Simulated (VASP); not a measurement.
Input of a VASP 6.6.1 run:

INCAR

```
SYSTEM = Si12CO
  PREC = Accurate
  ENCUT = 520
  EDIFF = 1E-6
  ISMEAR = 0
  SIGMA = 0.05
  LREAL = .False.
  LASPH = .True.
  NELM = 120
  ALGO = Normal
  ISIF = 2
  LWAVE = .False.
  LCHARG = .False.
  LDIPOL = .True.
  IDIPOL = 3
  DIPOL = 0.5 0.5 0.295
  GGA = PE
  NBANDS = 42
  GGA_COMPAT = .False.
  NELMDL = -8
```

The input KPOINTS:

```
Automatic mesh
0
Gamma
  4 5 1
  0 0 0
```

POSCAR

```
Si12CO
1.0
    7.7350711403      0.0000000000      0.0000000000
    0.0000000000      5.4695212563      0.0000000000
    0.0000000000      0.0000000000     21.7238421161
Si C O
12 1 1
Direct
    0.2500000000      0.0000000000      0.1841294914
    0.7500000000      0.0000000000      0.1841294914
    0.0000000000      0.2500000000      0.1841294914
    0.5000000000      0.2500000000      0.1841294914
    0.0000000000      0.5024402206      0.2710384099
    0.5000000000      0.5024402206      0.2710384099
    0.2500000000      0.7475597794      0.2710384099
    0.7500000000      0.7475597794      0.2710384099
    0.2500000000      0.0098635024      0.3555467801
    0.7500000000      0.0098635024      0.3555467801
    0.0000000000      0.2401364976      0.3555467801
    0.5000000000      0.2401364976      0.3555467801
    0.0000000000      0.0098635024      0.4222937207
    0.0865830837     -0.0767195814      0.4600514922
```

Potentials or basis: VASP PAW PBE potentials, release 64 (Si, C, O).

The run is started by

```sh
$ cat potpaw_PBE.64/Si/POTCAR potpaw_PBE.64/C/POTCAR potpaw_PBE.64/O/POTCAR > POTCAR
$ mpirun -np 1 vasp_std > vasp.out
```

(1) Predict the band gap on the k mesh.

(2) Predict the largest force.

Answers

(1) zero (bands 29 and 30 overlap by 0.15 eV).

(2) 3.456 eV/Å.

Time and hardware: the PBE single point behind this (14 atoms in its input) took 16 min of wall time on one MPI rank of virtual AMD Turin. The host was shared, so the time is rough.
